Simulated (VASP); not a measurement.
# ZrN in VASP: single point with PBE

Aim: the single point of ZrN with PBE.

Everything below comes from runs of VASP 6.6.1. Logs are shortened: lines on timing, memory, paths and dates and some standing lists are left out, and cuts for length are marked.

**1. The cell of the first run**

The cell holds a slab with vacuum, 18 atoms: a = 3.249 Å, b = 3.249 Å, c = 32.381 Å, α = 90.00°, β = 90.00°, γ = 90.00°.

**2. Single point, PBE**

INCAR

```
SYSTEM = ZrN
PREC = Accurate
ENCUT = 520
EDIFF = 1E-6
ISMEAR = 1
SIGMA = 0.1
LREAL = .FALSE.
LASPH = .TRUE.
NELM = 120
ALGO = Normal
ISIF = 2
LWAVE = .FALSE.
LCHARG = .FALSE.
LDIPOL = .TRUE.
IDIPOL = 3
DIPOL = 0.5 0.5 0.500
GGA = PE
NBANDS = 92
GGA_COMPAT = .FALSE.
NELMDL = -8
```

KPOINTS

```
regular mesh
0
G
  8 8 1
  0 0 0
```

POSCAR

```
ZrN
1.0
    3.2492474845      0.0000000000      0.0000000000
    0.0000000000      3.2492474845      0.0000000000
    0.0000000000      0.0000000000     32.3805195669
Zr N
9 9
Direct
    0.0000000000      0.0000000000      0.2207368408
    0.5000000000      0.5000000000      0.2888417278
    0.0000000000      0.0000000000      0.3576993356
    0.5000000000      0.5000000000      0.4298573727
    0.0000000000      0.0000000000      0.5000000108
    0.5000000000      0.5000000000      0.5701426422
    0.0000000000      0.0000000000      0.6423006546
    0.5000000000      0.5000000000      0.7111582720
    0.0000000000      0.0000000000      0.7792631483
    0.5000000000      0.5000000000      0.2153762507
    0.0000000000      0.0000000000      0.2867078876
    0.5000000000      0.5000000000      0.3597333896
    0.0000000000      0.0000000000      0.4285008307
    0.5000000000      0.5000000000      0.4999999894
    0.0000000000      0.0000000000      0.5714991975
    0.5000000000      0.5000000000      0.6402666164
    0.0000000000      0.0000000000      0.7132921211
    0.5000000000      0.5000000000      0.7846237122
```

Potentials or basis: VASP PAW PBE potentials, release 64 (Zr_sv, N).

Command:

```
$ cat potpaw_PBE.64/Zr_sv/POTCAR potpaw_PBE.64/N/POTCAR > POTCAR
$ mpirun -np 1 vasp_std > vasp.out
```

OUTCAR:

```text
SYSTEM = ZrN
   PREC = Accurate
   ENCUT = 520
   EDIFF = 1E-6
   ISMEAR = 1
   LREAL = .FALSE.
   LASPH = .TRUE.
   NELM = 120
   ISIF = 2
   GGA = PE
   NELMDL = -8

 ion  position               nearest neighbor table
   1  0.000  0.000  0.221-  11 2.14  10 2.30  10 2.30  10 2.30  10 2.30   2 3.18   2 3.18   2 3.18
                             2 3.18
   2  0.500  0.500  0.289-  12 2.30  11 2.30  11 2.30  11 2.30  11 2.30  10 2.38   1 3.18   1 3.18
                             1 3.18   1 3.18   3 3.20   3 3.20   3 3.20   3 3.20
   3  0.000  0.000  0.358-  13 2.29  12 2.30  12 2.30  12 2.30  12 2.30  11 2.30   2 3.20   2 3.20
                             2 3.20   2 3.20   4 3.28   4 3.28   4 3.28   4 3.28
   4  0.500  0.500  0.430-  12 2.27  14 2.27  13 2.30  13 2.30  13 2.30  13 2.30   5 3.23   5 3.23
                             5 3.23   5 3.23   3 3.28   3 3.28   3 3.28   3 3.28
   5  0.000  0.000  0.500-  14 2.30  14 2.30  14 2.30  14 2.30  13 2.32  15 2.32   6 3.23   6 3.23
                             6 3.23   6 3.23   4 3.23   4 3.23   4 3.23   4 3.23
   6  0.500  0.500  0.570-  16 2.27  14 2.27  15 2.30  15 2.30  15 2.30  15 2.30   5 3.23   5 3.23
                             5 3.23   5 3.23   7 3.28   7 3.28   7 3.28   7 3.28
   7  0.000  0.000  0.642-  15 2.29  16 2.30  16 2.30  16 2.30  16 2.30  17 2.30   8 3.20   8 3.20
                             8 3.20   8 3.20   6 3.28   6 3.28   6 3.28   6 3.28
   8  0.500  0.500  0.711-  16 2.30  17 2.30  17 2.30  17 2.30  17 2.30  18 2.38   9 3.18   9 3.18
                             9 3.18   9 3.18   7 3.20   7 3.20   7 3.20   7 3.20
   9  0.000  0.000  0.779-  17 2.14  18 2.30  18 2.30  18 2.30  18 2.30   8 3.18   8 3.18   8 3.18
                             8 3.18
  10  0.500  0.500  0.215-   1 2.30   1 2.30   1 2.30   1 2.30   2 2.38
  11  0.000  0.000  0.287-   1 2.14   2 2.30   2 2.30   2 2.30   2 2.30   3 2.30
  12  0.500  0.500  0.360-   4 2.27   2 2.30   3 2.30   3 2.30   3 2.30   3 2.30
  13  0.000  0.000  0.429-   3 2.29   4 2.30   4 2.30   4 2.30   4 2.30   5 2.32
  14  0.500  0.500  0.500-   4 2.27   6 2.27   5 2.30   5 2.30   5 2.30   5 2.30
  15  0.000  0.000  0.571-   7 2.29   6 2.30   6 2.30   6 2.30   6 2.30   5 2.32
  16  0.500  0.500  0.640-   6 2.27   8 2.30   7 2.30   7 2.30   7 2.30   7 2.30
  17  0.000  0.000  0.713-   9 2.14   8 2.30   8 2.30   8 2.30   8 2.30   7 2.30
  18  0.500  0.500  0.785-   9 2.30   9 2.30   9 2.30   9 2.30   8 2.38

  LATTYP: Found a simple tetragonal cell.
 ALAT       =     3.2492474845
 C/A-ratio  =     9.9655442441

  Lattice vectors:

 A1 = (   3.2492474845,   0.0000000000,   0.0000000000)
 A2 = (   0.0000000000,   3.2492474845,   0.0000000000)
 A3 = (   0.0000000000,   0.0000000000,  32.3805195669)

Analysis of symmetry for initial positions (statically):
=====================================================================
 Subroutine PRICEL returns:
 Original cell was already a primitive cell.

 Routine SETGRP: Setting up the symmetry group for a
 simple tetragonal supercell.

 Subroutine GETGRP returns: Found 16 space group operations
 (whereof 16 operations were pure point group operations)
 out of a pool of 16 trial point group operations.

The static configuration has the point symmetry D_4h.

Analysis of symmetry for dynamics (positions and initial velocities):
=====================================================================
 Subroutine PRICEL returns:
 Original cell was already a primitive cell.

 Routine SETGRP: Setting up the symmetry group for a
 simple tetragonal supercell.

 Subroutine GETGRP returns: Found 16 space group operations
 (whereof 16 operations were pure point group operations)
 out of a pool of 16 trial point group operations.

The dynamic configuration has the point symmetry D_4h.

 Subroutine INISYM returns: Found 16 space group operations
 (whereof 16 operations are pure point group operations),
 and found     1 'primitive' translations

----------------------------------------------------------------------------------------

                                     Primitive cell

  volume of cell :     341.8609

  direct lattice vectors                    reciprocal lattice vectors
     3.249247485  0.000000000  0.000000000     0.307763568  0.000000000  0.000000000
     0.000000000  3.249247485  0.000000000     0.000000000  0.307763568  0.000000000
     0.000000000  0.000000000 32.380519567     0.000000000  0.000000000  0.030882766

  length of vectors
[... 62 lines left out ...]
     0.000000000  0.000000000  0.000000000

 Subroutine IBZKPT returns following result:
 ===========================================

 Found     15 irreducible k-points:

 Following reciprocal coordinates:
            Coordinates               Weight
  0.000000  0.000000  0.000000      1.000000
  0.125000  0.000000  0.000000      4.000000
  0.250000  0.000000  0.000000      4.000000
  0.375000  0.000000  0.000000      4.000000
  0.500000  0.000000  0.000000      2.000000
  0.125000  0.125000  0.000000      4.000000
  0.250000  0.125000  0.000000      8.000000
  0.375000  0.125000  0.000000      8.000000
  0.500000  0.125000  0.000000      4.000000
  0.250000  0.250000  0.000000      4.000000
  0.375000  0.250000  0.000000      8.000000
  0.500000  0.250000  0.000000      4.000000
  0.375000  0.375000  0.000000      4.000000
  0.500000  0.375000  0.000000      4.000000
  0.500000  0.500000  0.000000      1.000000
   k-points           NKPTS =     15   k-points in BZ     NKDIM =     15   number of bands    NBANDS=     92
   number of dos      NEDOS =    301   number of ions     NIONS =     18
   total plane-waves  NPLWV = 144000
   dimension x,y,z NGX =    24 NGY =   24 NGZ =  250
   dimension x,y,z NGXF=    48 NGYF=   48 NGZF=  500
   ions per type =               9   9
   NGX,Y,Z   is equivalent  to a cutoff of  12.28, 12.28, 12.84 a.u.
   NGXF,Y,Z  is equivalent  to a cutoff of  24.56, 24.56, 25.67 a.u.
 SYSTEM =  ZrN
   PREC   = accura    normal or accurate (medium, high low for compatibility)
   ISTART =      0    job   : 0-new  1-cont  2-samecut
   ICHARG =      2    charge: 1-file 2-atom 10-const
   ISPIN  =      1    spin polarized calculation?
   LNONCOLLINEAR =      F non collinear calculations
   LSORBIT =      F    spin-orbit coupling
   LASPH  =      T    aspherical Exc in radial PAW
   ENCUT  =  520.0 eV  38.22 Ry    6.18 a.u.   6.04  6.04 60.21*2*pi/ulx,y,z
   NELM   =    120;   NELMIN=  2; NELMDL= -8     # of ELM steps
   EDIFF  = 0.1E-05   stopping-criterion for ELM
   LREAL  =      F    real-space projection
   EDIFFG = 0.1E-04   stopping-criterion for IOM
   NSW    =      0    number of steps for IOM
   IBRION =     -1    ionic relax: 0-MD 1-quasi-New 2-CG
   NFREE  =      0    steps in history (QN), initial steepest desc. (CG)
   ISIF   =      2    stress and relaxation
   ISYM   =      2    0-nonsym 1-usesym 2-fastsym
   POTIM  = 0.5000    time-step for ionic-motion
   TEBEG  =    0.0;   TEEND  =   0.0 temperature during run
   PSTRESS=    0.0 pullay stress
   NELECT =     153.0000    total number of electrons
   NUPDOWN=      -1.0000    fix difference up-down
   EMIN   =  10.00;   EMAX   =-10.00  energy-range for DOS
   EFERMI =   0.00;   METHOD = LEGACY
   ISMEAR =     1;   SIGMA  =   0.10  broadening in eV -4-tet -1-fermi 0-gaus
   EFERMI_NEDOS =   21; number of points for ismear=-14 and -15
   IALGO  =     38    algorithm
   IMIX   =      4    mixing-type and parameters
     AMIX     =   0.40;   BMIX     =  1.00
     AMIX_MAG =   1.60;   BMIX_MAG =  1.00
  volume/ion in A,a.u.               =      18.99       128.17
  Fermi-wavevector in a.u.,A,eV,Ry     =   1.252244  2.366397 21.335489  1.568114
  Thomas-Fermi vector in A             =   2.386153
   LORBIT       =      0    0 simple, 1 ext, 2 COOP (PROOUT), +10 PAW based schemes
   GGA     = PE    functional components
   LHFCALC =     F    Hartree Fock is set to
   AEXX    =    0.0000 exact exchange contribution
   IVDW    =     0    specifies the selected vdW correction
   LEPSILON=     F    determine dielectric tensor
   LRPA    =     F    only Hartree local field effects (RPA)
 non-spin polarized calculation
 Methfessel and Paxton  Order N= 1 SIGMA  =   0.10
  energy-cutoff  :      520.00
  volume of cell :      341.86
 maximum number of plane-waves:      9284
   NGX = 13   NGY = 13   NGZ =121

 dipolmoment           0.000000      0.000000      0.000000 electrons x Angstroem

 number of electron     152.9999996 magnetization

 dipolmoment           0.000000      0.000000     -0.000001 electrons x Angstroem

 Free energy of the ion-electron system (eV)
  ---------------------------------------------------
  ext. energy  EPLUGINS =         0.00000000
  ---------------------------------------------------
  free energy    TOTEN  =      -181.45492514 eV

  energy without entropy =     -181.44991505  energy(sigma->0) =     -181.45325511

 E-fermi :   6.7780     XC(G=0):  -8.4828

 val. band max:        6.7682637734   @ k =   0.2500   0.0000   0.0000
 cond. band min:       6.7951751972   @ k =   0.2500   0.0000   0.0000
 fundamental gap:      0.0269114238
 Fermi energy:         6.7780174255

 k-point     1 :       0.0000    0.0000    0.0000
  band No.  band energies     occupation
      1     -42.9543      2.00000
      2     -42.9542      2.00000
      3     -42.8308      2.00000
      4     -42.7998      2.00000
      5     -42.7432      2.00000
      6     -42.7196      2.00000
[... 1354 lines left out ...]
     87       9.9424      0.00000
     88       9.9424      0.00000
 [bands above 88 left out]

------------------------ aborting loop because EDIFF is reached ----------------------------------------

 vacuum level on the upper side and lower side of the slab       (xc-potential included)        -0.218        -0.218

  FORCE on cell =-STRESS in cart. coord.  units (eV):
  Direction    XX          YY          ZZ          XY          YZ          ZX
  --------------------------------------------------------------------------------------
  -------------------------------------------------------------------------------------
  Total       -2.6745704     -2.6745704     -0.1846435      0.0000000      0.0000000      0.0000000
  in kB      -12.5347369    -12.5347369     -0.8653567      0.0000000      0.0000000      0.0000000
  external PRESSURE =      -8.6449435 kB  Pullay stress =       0.0000000 kB

 VOLUME and BASIS-vectors are now :
 -----------------------------------------------------------------------------
  energy-cutoff  :      520.00
  volume of cell :      341.86
      direct lattice vectors                 reciprocal lattice vectors
     3.249247485  0.000000000  0.000000000     0.307763568  0.000000000  0.000000000
     0.000000000  3.249247485  0.000000000     0.000000000  0.307763568  0.000000000
     0.000000000  0.000000000 32.380519567     0.000000000  0.000000000  0.030882766

 POSITION                                       TOTAL-FORCE (eV/Angst)
 -----------------------------------------------------------------------------------
      0.00000      0.00000      7.14757        -0.000000     -0.000000     -0.021799
      1.62462      1.62462      9.35285        -0.000000      0.000000      0.038245
      0.00000      0.00000     11.58249        -0.000000     -0.000000     -0.033804
      1.62462      1.62462     13.91901        -0.000000     -0.000000      0.003418
      0.00000      0.00000     16.19026        -0.000000     -0.000000      0.000000
      1.62462      1.62462     18.46151        -0.000000     -0.000000     -0.003418
[... 10 lines left out ...]
      0.00000      0.00000     23.09677        -0.000000     -0.000000     -0.000218
      1.62462      1.62462     25.40652        -0.000000      0.000000      0.000317
 -----------------------------------------------------------------------------------
    total drift:                                0.000000     -0.000000     -0.000254

  FREE ENERGIE OF THE ION-ELECTRON SYSTEM (eV)
  ---------------------------------------------------
  free  energy   TOTEN  =      -181.4549251421 eV

  energy  without entropy=     -181.4499150511  energy(sigma->0) =     -181.45325511

 vacuum level on the upper side and lower side of the slab         8.850         8.850
```

Run time: 31 min. Hardware: 1 thread of Oxide Virtual Turin-like, shared host; peak memory 0.52 GiB.

What came out:

```yaml
Free_energy: -181.4549 eV
Largest_force: 0.038 eV/Å
Band_gap_on_the_k_mesh: zero (an odd number of electrons rules out a gap without spin polarisation)
```

Forces in eV/Å, atoms in the order of the input:
```
Zr   0.000  0.000 -0.022
Zr   0.000  0.000  0.038
Zr   0.000  0.000 -0.034
Zr   0.000  0.000  0.003
Zr   0.000  0.000  0.000
Zr   0.000  0.000 -0.003
Zr   0.000  0.000  0.034
Zr   0.000  0.000 -0.038
Zr   0.000  0.000  0.022
N    0.000  0.000  0.000
N    0.000  0.000  0.000
N    0.000  0.000  0.018
N    0.000  0.000 -0.002
N    0.000  0.000  0.000
N    0.000  0.000  0.002
N    0.000  0.000 -0.018
N    0.000  0.000  0.000
N    0.000  0.000  0.000
```

Caveat: an odd number of electrons without spin polarisation forces a metal; a magnetic or distorted state may lie lower.

The gap in the log of VASP goes by the Fermi energy; the results here count the filled bands.